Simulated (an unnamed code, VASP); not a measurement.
## CdF2: VASP beside the unnamed code

POSCAR

```
CdF2
1.0
    0.0000000000      2.6825809990      2.6825809990
    2.6825809990      0.0000000000      2.6825809990
    2.6825809990      2.6825809990      0.0000000000
Cd F
1 2
Direct
    0.0000000000      0.0000000000      0.0000000000
    0.2500000000      0.2500000000      0.2500000000
    0.7500000000      0.7500000000      0.7500000000
```

The input INCAR.step1:

```
SYSTEM = CdF2
ALGO = Normal
EDIFF = 1E-5
ENCUT = 520
GGA = PE
ISIF = 2
ISMEAR = 0
LASPH = .TRUE.
LCHARG = .FALSE.
LREAL = .FALSE.
LWAVE = .TRUE.
NBANDS = 20
NELM = 100
PREC = Accurate
SIGMA = 0.01
```

File INCAR.step2:

```
SYSTEM = CdF2
AEXX = 0.5
ALGO = Normal
EDIFF = 1E-6
ENCUT = 520
GGA = PE
ISIF = 2
ISMEAR = 0
ISTART = 1
LASPH = .TRUE.
LCHARG = .FALSE.
LHFCALC = .TRUE.
LREAL = .FALSE.
LWAVE = .FALSE.
NBANDS = 20
NELM = 100
PREC = Accurate
PRECFOCK = Normal
SIGMA = 0.01
```

The input KPOINTS:

```
k-points
0
G
  4 4 4
  0 0 0
```

Input for the unnamed code:

```yaml
crystal:
  lattice:
    - [0.0, 2.682580999, 2.682580999]
    - [2.682580999, 0.0, 2.682580999]
    - [2.682580999, 2.682580999, 0.0]
  atoms:
    - { symbol: Cd, position: [0.0, 0.0, 0.0] }
    - { symbol: F, position: [0.25, 0.25, 0.25] }
    - { symbol: F, position: [0.75, 0.75, 0.75] }
kpoints:
  mp_grid: { grid: [4, 4, 4] }
hamiltonian:
  xc: { exchange: pbe, correlation: pbe, exx: { coeff: 0.5 } }
scf:
  occupations: { method: fixed }
  n_extra_bands: 4
output:
  forces: true
  stress: true
  eigenvalues: true
```

Alike in both runs: task single point; functional PBE-based global hybrid with a share of 0.5 of exact exchange; k mesh 4 × 4 × 4; no spin polarisation.

```csv
,VASP,unnamed code
version,VASP 6.6.1,unnamed code
potentials or method,"VASP PAW PBE potentials, release 64 (Cd, F)",plane waves
plane-wave cutoff (eV),520,420
occupations,"gaussian, width 0.01 eV",fixed
valence electrons in the cell,26,34
```

```csv
,VASP,unnamed code,unnamed code less VASP
gap on the k mesh at the Fermi level (eV),9.01,9.05,+0.042
pressure (GPa),0.4,-0.4,-0.90
```

VASP's potentials were made for PBE, not for PBE-based global hybrid. VASP's potentials hold 26 valence electrons a cell and the unnamed code's 34, so a difference there can come from the potentials and not from the codes. The unnamed code's warnings: stress exchange threshold loose, stress scf threshold loose.

The k mesh is coarse, so the values compare programs but aren't converged.

Run times:

- unnamed code: 6.9 s of wall time on 4 threads of an Arm Neoverse N1, started by `dft run input.yaml --threads 4 --pin off --max-ram 3686MiB --backend cpu --events-out ev --progress --plain --runs-dir out`.

Each time is that of a single run on a host shared with other jobs, which can slow it. A run may also have computed things that aren't shown. The unnamed code was a development build.
